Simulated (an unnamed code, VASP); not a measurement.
**Ti3Ag in VASP and in the unnamed code**

Contents of INCAR:

```
  PREC = Accurate
  ENCUT = 520
  EDIFF = 1E-7
  ISMEAR = -1
  SIGMA = 0.08
  LREAL = False
  LASPH = True
  NELM = 100
  ALGO = Normal
  ISIF = 2
  LWAVE = False
  LCHARG = False
  GGA = CA
  NBANDS = 32
```

KPOINTS

```
Automatic mesh
0
Gamma
  9 9 9
```

POSCAR

```
Ti3Ag
1.0
    4.1304119821      0.0000000000      0.0000000000
    0.0000000000      4.1304119821      0.0000000000
    0.0000000000      0.0000000000      3.8966150774
Ti Ag
3 1
Direct
    0.0000000000      0.5000000000      0.5000000000
    0.5000000000      0.0000000000      0.5000000000
    0.5000000000      0.5000000000      0.0000000000
    0.0000000000      0.0000000000      0.0000000000
```

Input for the unnamed code:

```yaml
crystal:
  lattice:
    - [4.1304119821, 0.0, 0.0]
    - [0.0, 4.1304119821, 0.0]
    - [0.0, 0.0, 3.8966150774]
  atoms:
    - { symbol: Ti, position: [0.0, 0.5, 0.5] }
    - { symbol: Ti, position: [0.5, 0.0, 0.5] }
    - { symbol: Ti, position: [0.5, 0.5, 0.0] }
    - { symbol: Ag, position: [0.0, 0.0, 0.0] }
kpoints:
  mp_grid: { grid: [9, 9, 9] }
  band_path:
    path:
      - [0.0, 0.0, 0.0]
      - [0.0, 0.5, 0.0]
      - [0.5, 0.5, 0.0]
      - [0.0, 0.0, 0.0]
      - [0.0, 0.0, 0.5]
      - [0.0, 0.5, 0.5]
      - [0.5, 0.5, 0.5]
      - [0.0, 0.0, 0.5]
      - [0.0, 0.5, 0.0]
    npoints: 5
scf:
  occupations: { method: fermi_dirac, width: 0.08 }
hamiltonian:
  xc: lda
  pseudopotentials: { kind: all_electron, lapw: { basis_error: 0.0005 } }
output:
  forces: true
  stress: true
  eigenvalues: true
```

Change from the starting cell: volume scaled by 0.96.

Alike in both runs: task single point; functional LDA; k mesh 9 × 9 × 9; occupations fermi-dirac, width 0.08 eV; no spin polarisation.

|  | VASP | unnamed code |
| --- | --- | --- |
| version | VASP 6.6.1 | unnamed code |
| potentials or method | VASP PAW LDA potentials, release 64 (Ti_sv, Ag), cutoff 520 eV | all-electron LAPW, scalar-relativistic |

```tsv
	VASP	unnamed code	unnamed code less VASP
pressure (GPa)	-5.7	-5.7	-0.07
traceless stress, the component that is largest in VASP (GPa)	1.46	1.46	+0.002
```

LDA's correlation is that of Perdew and Zunger in VASP and of Perdew and Wang (1992) in the unnamed code. The unnamed code ran all-electron here, and VASP with PAW potentials.

Time and hardware:

|  | VASP | unnamed code |
| --- | --- | --- |
| wall time | not given | 87 s |
| run on | 1 core | 1 thread |
| processor | Intel Xeon Platinum 8559C (Emerald Rapids) | Arm Neoverse V1 |
| launch command | `mpirun -np 1 vasp_std > vasp.out` | `dft run input.yaml --threads 1 --pin off --max-ram 4096MiB --backend cpu --events-out ev --progress --plain --runs-dir out` |

Each time is that of a single run on a shared host, so it is rough. A run may also have computed things that aren't shown. The unnamed code was a development build. These times show the scale of the cost.
